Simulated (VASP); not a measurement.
Runs of VASP 6.6.1 on CuCl. It takes space group F-43m (No. 216, cubic). The conventional cell has a = 5.358 Å, b = 5.358 Å, c = 5.358 Å, α = 90.00°, β = 90.00°, γ = 90.00°. Cu (site symmetry -43m) has 4 Cl at 2.32 Å within 3.1 Å. Cl (site symmetry -43m) has 4 Cu at 2.32 Å within 3.1 Å. 

| level | k mesh | cutoff (eV) | smearing | grid for exact exchange (PRECFOCK) | share of exact exchange | screening parameter | gap on the mesh (eV) | pressure (GPa) |
| --- | --- | --- | --- | --- | --- | --- | --- | --- |
| HSE06 | 4 × 4 × 4 | 520 | gaussian 0.01 eV | Normal | 0.25 | 0.2079 1/Å | 2.38 | 2.4 |
| PBE | 6 × 6 × 6 | 600 | gaussian 0.5 eV | - | - | - | (a) | 2.2 |
| PBE | 6 × 6 × 6 | 600 | methfessel-paxton 0.2 eV | - | - | - | 0.60 | 2.1 |
| PBE | 6 × 6 × 6 | 600 | methfessel-paxton 0.0868 eV | - | - | - | 0.60 | 2.1 |
| PBE | 6 × 6 × 6 | 600 | gaussian 0.01 eV | - | - | - | 0.60 | 2.1 |

Alike in all rows: task single point; potentials or basis VASP PAW PBE potentials, release 64 (Cu, Cl); no spin polarisation; cell as given.

Question: Fill in the values left out.

Answer: (a) 0.61.

Caveats: some runs use coarse meshes; semilocal functionals underestimate gaps, and a narrow one can read as zero (at least some runs); the PAW data sets were made with another functional, which shifts forces and pressure a little (at least some runs); so wide a smearing shifts energies and pressures (at least some runs).

Wall time of the runs with 2 atoms in the input: PBE single point (4 runs), 10 to 11 s each; HSE06 single point, 4 min. They ran on one MPI rank of Intel Xeon Platinum 8488C (Sapphire Rapids). Launch command: `mpirun -np 1 vasp_std > vasp.out`. This isn't a like-for-like benchmark. The hosts were shared with other jobs, which can slow a run.
